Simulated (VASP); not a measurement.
**Ca2Eu: single point with PBE**

Ca2Eu:

```
Ca Eu
1.0
     4.38656    0.00000    0.00000
     0.00000    4.38656    0.00000
     0.00000    0.00000    9.07975
Ca Eu
4 2
Direct
  0.00000 0.00000 0.00000
  0.50000 0.50000 0.00000
  0.50000 0.00000 0.63000
  0.00000 0.50000 0.37000
  0.50000 0.00000 0.28000
  0.00000 0.50000 0.72000
```

| Quantity | Value |
| --- | --- |
| Program | VASP 6.6.1 |
| Task | single point |
| Functional | PBE |
| Potentials or basis | VASP PAW PBE potentials, release 64 (Ca_sv, Eu) |
| Cutoff | 520 eV |
| k mesh | 6 × 6 × 3 |
| Occupations | gaussian, width 0.0132 eV |
| Spin | collinear spin, antiferromagnetic start |
| Starting moments | [0.0, 0.0, 0.0, 0.0, 7.0, -7.0] μB |
| Dipole correction | no |
| Further INCAR settings | ALGO = Normal; EDIFF = 1e-07; NBANDS = 50 |

| Item | Value |
| --- | --- |
| Pressure | 10.3 GPa |
| Largest force | 0.227 eV/Å |
| Band gap on the k mesh | zero (filled and empty bands overlap) |
| Net moment | 0.00 μB per cell |
| Site moments | Ca +0.00, -0.05, +0.05 (each value once); Eu +6.76, -6.76 μB |
| Valence electrons inside the program's atomic spheres | Ca 8.27, 8.23 (each value once); Eu 14.90 |

Forces on the atoms (eV/Å):
```
Ca   0.000  0.000  0.000
Ca   0.000  0.000  0.000
Ca   0.000  0.000  0.213
Ca   0.000  0.000 -0.213
Eu   0.000  0.000  0.227
Eu   0.000  0.000 -0.227
```

Stress tensor (GPa, compression positive):
```
10.72  0.00  0.00
 0.00 10.72  0.00
 0.00  0.00  9.55
```

Levels at points of the mesh, in eV from the Fermi level:
Spin up:
```tsv
k point	band 34	band 35	band 36	band 37	band 38	band 39	band 40	band 41
(0.00, 0.00, 0.00)	-0.40	-0.38	-0.38	-0.15	0.14	0.63	0.65	0.65
(0.50, 0.00, 0.00)	-0.40	-0.40	-0.35	-0.33	0.15	0.57	0.86	0.87
(0.50, 0.50, 0.00)	-0.41	-0.39	-0.36	0.11	0.25	0.25	1.19	1.34
```
Spin down:
| k point | band 34 | band 35 | band 36 | band 37 | band 38 | band 39 | band 40 | band 41 |
| --- | --- | --- | --- | --- | --- | --- | --- | --- |
| (0.00, 0.00, 0.00) | -0.40 | -0.38 | -0.38 | -0.15 | 0.14 | 0.63 | 0.65 | 0.65 |
| (0.50, 0.00, 0.00) | -0.40 | -0.40 | -0.35 | -0.33 | 0.15 | 0.57 | 0.86 | 0.87 |
| (0.50, 0.50, 0.00) | -0.41 | -0.39 | -0.36 | 0.11 | 0.25 | 0.25 | 1.19 | 1.34 |

It took 20 min on 1 thread of Intel(R) Xeon(R) Platinum 8259CL CPU @ 2.50GHz (Skylake/Cascade Lake), on a shared host, peak memory 0.53 GiB.

Caveat: the cell stands under pressure; the antiferromagnetic order is the one typed at the start, and another may lie lower; spin-orbit coupling is left out, which moves the levels of the heavy elements; semilocal functionals describe open f shells poorly, which spoils levels, moments and volumes. The state reached can hang on the start; a lower one may exist.
